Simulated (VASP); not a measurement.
MgSe: single point with PBE

Crystal: MgSe.

```
Mg Se
1.0
     0.00000    2.97354    2.85460
     2.97354    0.00000    2.85460
     2.97354    2.97354    0.00000
Mg Se
1 1
Direct
  0.00000 0.00000 0.00000
  0.25000 0.25000 0.25000
```

This cell differs from its parent crystal: uniaxial z strain -4.0%.

```yaml
Program: VASP 6.6.1
Task: single point
Functional: PBE
Potentials_or_basis: VASP PAW PBE potentials, release 64 (Mg, Se)
Cutoff: 600 eV
k_mesh: 8 × 8 × 8
Occupations: fermi-dirac, width 0.02 eV
Spin: no spin polarisation
```

The pressure is 3.3 GPa and the band gap on the k mesh is 2.74 eV, direct.

Stress tensor (GPa, compression positive):
```
3.08 0.00 0.00
0.00 3.08 0.00
0.00 0.00 3.60
```

Levels at points of the mesh, in eV from the valence-band top:
```tsv
k point	band 1	band 2	band 3	band 4	band 5	band 6	band 7	band 8
(0.00, 0.00, 0.00)	-11.81	-0.10	-0.10	0.00	2.74	7.14	7.14	7.17
(0.50, 0.00, 0.00)	-11.19	-3.42	-0.56	-0.35	4.26	6.73	7.14	8.28
(0.50, 0.50, 0.00)	-10.95	-3.00	-1.36	-1.36	3.27	4.67	11.30	11.40
(0.50, 0.00, 0.50)	-11.01	-3.19	-1.17	-1.15	3.36	4.98	10.85	11.14
```

Wall time 24 s on 1 thread of AMD EPYC 9R45 96-Core Processor (Zen 5), on a shared host, peak memory 0.2 GiB.

Caveat: the cell differs from its parent crystal (uniaxial z strain -4.0%).
